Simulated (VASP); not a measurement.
A run of VASP 6.6.1:

INCAR

```
PREC = Accurate ; ENCUT = 520
EDIFF = 1E-6 ; ISMEAR = 0
SIGMA = 0.05 ; LREAL = False
LASPH = True ; NELM = 150
ALGO = Normal ; ISIF = 2
LWAVE = False ; LCHARG = False
ISPIN = 2 ; MAGMOM = 7.55 0
LORBIT = 11 ; LMAXMIX = 6
GGA = PE ; NBANDS = 22
```

KPOINTS

```
Automatic mesh
0
Gamma
  12 12 12
```

File POSCAR:

```
GdN
1.0
   -0.0249279841      2.4927984072      2.4927984072
    2.4678704231      0.0000000000      2.4678704231
    2.4927984072      2.4927984072     -0.0249279841
Gd N
1 1
Direct
    0.5000000000      0.5000000000      0.5000000000
    0.0000000000      0.0000000000      0.0000000000
```

Potentials or basis: VASP PAW PBE potentials, release 64 (Gd, N).

Command:

```console
$ cat potpaw_PBE.64/Gd/POTCAR potpaw_PBE.64/N/POTCAR > POTCAR
$ mpirun -np 1 vasp_std > vasp.out
```

Hardware: 1 thread of Intel(R) Xeon(R) 6975P-C (Granite Rapids), with other jobs on the host.

**Question.** Estimate the wall time of this run.

**Answer.** Run time: 12 min on 1 thread of Intel(R) Xeon(R) 6975P-C (Granite Rapids), on a shared host, peak memory 0.45 GiB. Counts: scf iterations 48, k points 280.
